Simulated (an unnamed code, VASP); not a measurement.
## Two plane-wave programs on Tl

Contents of INCAR:

```
  PREC = Accurate
  ENCUT = 520
  EDIFF = 1E-6
  ISMEAR = 0
  SIGMA = 0.15
  LREAL = False
  LASPH = True
  NELM = 80
  ALGO = Fast
  ISIF = 2
  LWAVE = False
  LCHARG = False
  GGA = PS
  NBANDS = 12
```

File KPOINTS:

```
regular mesh
0
Gamma
  18 18 18
```

File POSCAR:

```
Tl
1.0
   -1.9895250000      1.9895250000      1.9410000000
    1.9895250000     -1.9895250000      1.9410000000
    1.9895250000      1.9895250000     -1.9410000000
Tl
1
Direct
    0.0000000000      0.0000000000      0.0000000000
```

Input for the unnamed code:

```yaml
crystal:
  lattice:
    - [-1.989525, 1.989525, 1.941]
    - [1.989525, -1.989525, 1.941]
    - [1.989525, 1.989525, -1.941]
  atoms:
    - { symbol: Tl, position: [0.0, 0.0, 0.0] }
basis:
  ecutwfc: 420
kpoints:
  mp_grid: { grid: [18, 18, 18] }
hamiltonian:
  xc: pbesol
scf:
  occupations: { method: gaussian, width: 0.15 }
output:
  forces: true
  stress: true
  eigenvalues: true
```

Change from the starting cell: strain +0.0250 x Voigt [1, 1, 0, 0, 0, 0], atoms carried along.

Alike in both runs: task single point; functional PBEsol; k mesh 18 × 18 × 18; occupations gaussian, width 0.15 eV; no spin polarisation.

|  | VASP | unnamed code |
| --- | --- | --- |
| version | VASP 6.6.1 | unnamed code |
| potentials or method | VASP PAW PBE potentials, release 64 (Tl_d) | scalar-relativistic, plane waves, PAW |
| plane-wave cutoff (eV) | 520 | 420 |
| valence electrons in the cell | 13 | 13 |

```tsv
	VASP	unnamed code	unnamed code less VASP
gap on the k mesh at the Fermi level (eV)	none	none	-
pressure (GPa)	-2.3	-2.2	+0.05
traceless stress, the component that is largest in VASP (GPa)	0.08	0.08	+0.001
```

VASP's potentials were made for PBE, not for PBEsol. A gap of «none» marks a metal or a gap that the smearing closes. With one functional, cell and mesh, what is left measures potentials, basis and numerics.

Spin-orbit coupling is off throughout.

Time and hardware:

|  | unnamed code | VASP |
| --- | --- | --- |
| wall time | 8.1 s | not given |
| run on | 1 thread | 1 core |
| processor | Arm Neoverse V1 | Intel Xeon 8259CL |
| launch command | `dft run input.yaml --threads 1 --pin off --max-ram 2560MiB --backend cpu --events-out ev --progress --plain --runs-dir out` | `mpirun -np 1 vasp_std > vasp.out` |

Each run was timed once on a shared host, so it is rough. A time includes anything else that the run computed. The unnamed code was a development build. These times show the scale of the cost.
